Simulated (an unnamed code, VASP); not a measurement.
Ti2S: VASP beside the unnamed code

```
CELL_PARAMETERS angstrom
1.58573 0.91552 5.53520
-1.58573 0.91552 5.53520
0.00000 -1.83104 5.53520
ATOMIC_POSITIONS crystal
Ti 0.76599 0.76599 0.76599
Ti 0.56672 0.56672 0.56672
S 0.00059 0.00059 0.00059
```

Alike in both runs: functional PBE; k mesh 6 × 6 × 6; occupations gaussian, width 0.1 eV; no spin polarisation.

The unnamed code relaxed the structure, and its values are those at the end. VASP's run is a single point on that final structure, the one shown.

|  | VASP | unnamed code |
| --- | --- | --- |
| version | VASP 6.6.1 | unnamed code |
| potentials or method | VASP PAW PBE potentials, release 64 (Ti_sv, S), cutoff 520 eV | scalar-relativistic, plane waves, PAW |
| valence electrons in the cell | 30 | 30 |

```csv
,VASP,unnamed code,unnamed code less VASP
gap on the k mesh at the Fermi level (eV),none,none,-
pressure (GPa),0.0,0.1,+0.02
rms of the force components (eV/Å),0.008,0.002,-0.0058
```

A gap of «none» marks a metal or a gap that the smearing closes. The functional is the same, so the differences come from potentials, cutoffs and numerics.

The k mesh is coarse, so the values compare programs but aren't converged.

How long it took:

|  | VASP | unnamed code |
| --- | --- | --- |
| wall time | not given | 33 s |
| run on | 1 core | 1 thread |
| processor | Intel Xeon 6975P-C (Granite Rapids) | AMD EPYC 7R43 (Zen 3) |
| launch command | `mpirun -np 1 vasp_std > vasp.out` | `dft run input.yaml --threads 1 --pin off --max-ram 2560MiB --backend cpu --events-out ev --progress --plain --runs-dir out` |

Each time is that of a single run on a host shared with other jobs, which can slow it. The unnamed code's time covers its whole relaxation, of 7 steps. The unnamed code was a development build.
